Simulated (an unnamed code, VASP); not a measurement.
## FeW3Se8: VASP beside the unnamed code

INCAR

```
SYSTEM = FeW3Se8
ALGO = Normal ; EDIFF = 1E-6
ENCUT = 520 ; GGA = PS
ISIF = 2 ; ISMEAR = 0
ISPIN = 2 ; LASPH = .True.
LCHARG = .True. ; LDAU = .True.
LDAUJ = 0 0 0 ; LDAUL = 2 -1 -1
LDAUPRINT = 1 ; LDAUTYPE = 2
LDAUU = 4 0 0 ; LELF = .True.
LMAXMIX = 4 ; LORBIT = 11
LREAL = Auto ; LUSENCCL = .False.
LVHAR = .True. ; LWAVE = .False.
MAGMOM = 3.24 3.25 -0.07 -0.06 -0.08 -0.07 -0.07 -0.08 -0.07 -0.07 -0.07 -0.02 -0.07 -0.07 -0.07 -0.02 -0.07 -0.07 -0.07 -0.02 -0.07 -0.07 -0.07 -0.02 ; NBANDS = 120
NELM = 150 ; PREC = Accurate
SIGMA = 0.05
```

File KPOINTS:

```
k-points
0
Gamma
  3 3 2
  0 0 0
```

Contents of POSCAR:

```
FeW3Se8
1.0
    6.5799969000      0.0000000000      0.0000000000
   -3.2899985000      5.6984445000      0.0000000000
    0.0000000000      0.0000000000     12.9700000000
Fe W Se
2 6 16
Direct
    0.1692372192      0.3421101422      0.2497286309
    0.3350807218      0.1648384281      0.7496313223
    0.1659761925      0.8326171651      0.2497396291
    0.6646567471      0.3305759986      0.2497550485
    0.6652153227      0.8325629812      0.2497642327
    0.3329529094      0.6654213286      0.7496579791
    0.8339971795      0.1664718283      0.7496903644
    0.8340717168      0.6651235551      0.7496419673
    0.1684530634      0.3310372453      0.6229887147
    0.1673988872      0.8326193768      0.6223404954
    0.6666810468      0.3317610711      0.6223619150
    0.6671186974      0.8324331285      0.6215460384
    0.3301870967      0.1686105457      0.1233922688
    0.3344510351      0.6707143026      0.1215747954
    0.8352677514      0.1677255171      0.1229481443
    0.8317481591      0.6648446680      0.1216485608
    0.1683463486      0.3312803602      0.8764307298
    0.1673303351      0.8326187156      0.8769335440
    0.6665791997      0.3318532286      0.8769442831
    0.6670217941      0.8322601501      0.8777853668
    0.3299647560      0.1688404881      0.3760438635
    0.3344410268      0.6708420838      0.3779314257
    0.8353903413      0.1679210890      0.3765569990
    0.8318705069      0.6649110040      0.3778534753
```

Input for the unnamed code:

```yaml
crystal:
  lattice:
    - [6.5799969, 0.0, 0.0]
    - [-3.2899985, 5.6984445, 0.0]
    - [0.0, 0.0, 12.97]
  atoms:
    - { symbol: Fe, position: [0.1692372192, 0.3421101422, 0.2497286309], spin: 4.0 }
    - { symbol: W, position: [0.1659761925, 0.8326171651, 0.2497396291] }
    - { symbol: W, position: [0.6646567471, 0.3305759986, 0.2497550485] }
    - { symbol: W, position: [0.6652153227, 0.8325629812, 0.2497642327] }
    - { symbol: Fe, position: [0.3350807218, 0.1648384281, 0.7496313223], spin: 4.0 }
    - { symbol: W, position: [0.3329529094, 0.6654213286, 0.7496579791] }
    - { symbol: W, position: [0.8339971795, 0.1664718283, 0.7496903644] }
    - { symbol: W, position: [0.8340717168, 0.6651235551, 0.7496419673] }
    - { symbol: Se, position: [0.1684530634, 0.3310372453, 0.6229887147] }
    - { symbol: Se, position: [0.1673988872, 0.8326193768, 0.6223404954] }
    - { symbol: Se, position: [0.6666810468, 0.3317610711, 0.622361915] }
    - { symbol: Se, position: [0.6671186974, 0.8324331285, 0.6215460384] }
    - { symbol: Se, position: [0.3301870967, 0.1686105457, 0.1233922688] }
    - { symbol: Se, position: [0.3344510351, 0.6707143026, 0.1215747954] }
    - { symbol: Se, position: [0.8352677514, 0.1677255171, 0.1229481443] }
    - { symbol: Se, position: [0.8317481591, 0.664844668, 0.1216485608] }
    - { symbol: Se, position: [0.1683463486, 0.3312803602, 0.8764307298] }
    - { symbol: Se, position: [0.1673303351, 0.8326187156, 0.876933544] }
    - { symbol: Se, position: [0.6665791997, 0.3318532286, 0.8769442831] }
    - { symbol: Se, position: [0.6670217941, 0.8322601501, 0.8777853668] }
    - { symbol: Se, position: [0.329964756, 0.1688404881, 0.3760438635] }
    - { symbol: Se, position: [0.3344410268, 0.6708420838, 0.3779314257] }
    - { symbol: Se, position: [0.8353903413, 0.167921089, 0.376556999] }
    - { symbol: Se, position: [0.8318705069, 0.664911004, 0.3778534753] }
basis:
  ecutwfc: 420
  ecutrho_ratio: 4
kpoints:
  mp_grid: { grid: [3, 3, 2] }
hamiltonian:
  xc: pbesol
  hubbard:
    sites:
      - { site: 0, l: d, u_eff: 4.0, starting_ns: [{ spin: up, occupation_matrix: s0up }, { spin: down, occupation_matrix: s0down }] }
      - { site: 4, l: d, u_eff: 4.0, starting_ns: [{ spin: up, occupation_matrix: s4up }, { spin: down, occupation_matrix: s4down }] }
    occupation_matrices:
      s0up:
        matrix:
          - [0.97, 0.0, 0.0, 0.0, 0.0]
          - [0.0, 0.46344, 0.47395, 0.0, -0.00208]
          - [0.0, 0.47395, 0.52657, 0.0, 0.00195]
          - [0.0, 0.0, 0.0, 0.97, 0.0]
          - [0.0, -0.00208, 0.00195, 0.0, 0.96999]
      s0down:
        matrix:
          - [0.02, 0.0, 0.0, 0.0, 0.0]
          - [0.0, 0.02, 0.0, 0.0, 0.0]
          - [0.0, 0.0, 0.02, 0.0, 0.0]
          - [0.0, 0.0, 0.0, 0.02, 0.0]
          - [0.0, 0.0, 0.0, 0.0, 0.02]
      s4up:
        matrix:
          - [0.97, 0.0, 0.0, 0.0, 0.0]
          - [0.0, 0.03682, 0.12524, 0.00188, -0.00188]
          - [0.0, 0.12524, 0.95319, -0.00025, 0.00025]
          - [0.0, 0.00188, -0.00025, 0.97, 0.0]
          - [0.0, -0.00188, 0.00025, 0.0, 0.97]
      s4down:
        matrix:
          - [0.02, 0.0, 0.0, 0.0, 0.0]
          - [0.0, 0.02, 0.0, 0.0, 0.0]
          - [0.0, 0.0, 0.02, 0.0, 0.0]
          - [0.0, 0.0, 0.0, 0.02, 0.0]
          - [0.0, 0.0, 0.0, 0.0, 0.02]
    ns_hold: { iters: 10 }
scf:
  occupations: { method: gaussian, width: 0.05 }
  lower_state_search: "off"
  max_iter: 150
output:
  forces: true
  stress: true
  eigenvalues: true
  populations: true
  hubbard: { sites: [{ site: 0, l: d }, { site: 4, l: d }] }
  write_density: true
  write_potential: true
  elf: true
  volumetric_format: npy
magnetization:
  spin_polarized: true
```

Alike in both runs: task single point; functional PBEsol; k mesh 3 × 3 × 2; occupations gaussian, width 0.05 eV; collinear spin; Hubbard terms Fe d U = 4.0 eV.

|  | VASP | unnamed code |
| --- | --- | --- |
| version | VASP 6.6.1 | unnamed code |
| potentials or method | VASP PAW PBE potentials, release 64 (Fe, W_sv, Se) | scalar-relativistic, plane waves, PAW |
| plane-wave cutoff (eV) | 520 | 420 |
| valence electrons in the cell | 196 | 372 |

|  | VASP | unnamed code | unnamed code less VASP |
| --- | --- | --- | --- |
| gap on the k mesh at the Fermi level (eV) | 0.04 | 0.18 | +0.138 |
| least direct gap on the mesh (eV) | 0.13 | 0.21 | +0.080 |
| pressure (GPa) | 0.3 | 0.1 | -0.23 |
| rms of the force components (eV/Å) | 0.049 | 0.008 | -0.0410 |
| net moment per atom (μB) | 0.17 | 0.17 | -0.001 |
| size of the moment on the site where the two differ most (μB) | 3.17 | 2.95 | -0.217 |

VASP's potentials were made for PBE, not for PBEsol. Site moments also hang on the region over which each program counts them. The programs project onto different local orbitals, so the same U acts differently, and such runs can settle in different states. VASP's potentials hold 196 valence electrons a cell and the unnamed code's 372, so a difference there can come from the potentials and not from the codes. The unnamed code's warnings: specified occupation not kept.

Spin-orbit coupling is off throughout.

Time and hardware:

|  | VASP | unnamed code |
| --- | --- | --- |
| wall time | not given | 196 s |
| run on | 1 MPI rank | 8 threads |
| processor | AMD EPYC 7R13 (Zen 3) | Arm Neoverse V1 |
| GPUs | 1 NVIDIA H100 GPU | none |
| launch command | `mpirun -np 1 vasp_std > vasp.out` | `dft run input.yaml --threads 8 --pin off --max-ram 20480MiB --backend cpu --events-out ev --progress --plain --runs-dir out` |

Each run was timed once on a shared host, so it is rough. A run may also have computed things that aren't shown. The unnamed code was a development build. These times show the scale of the cost.
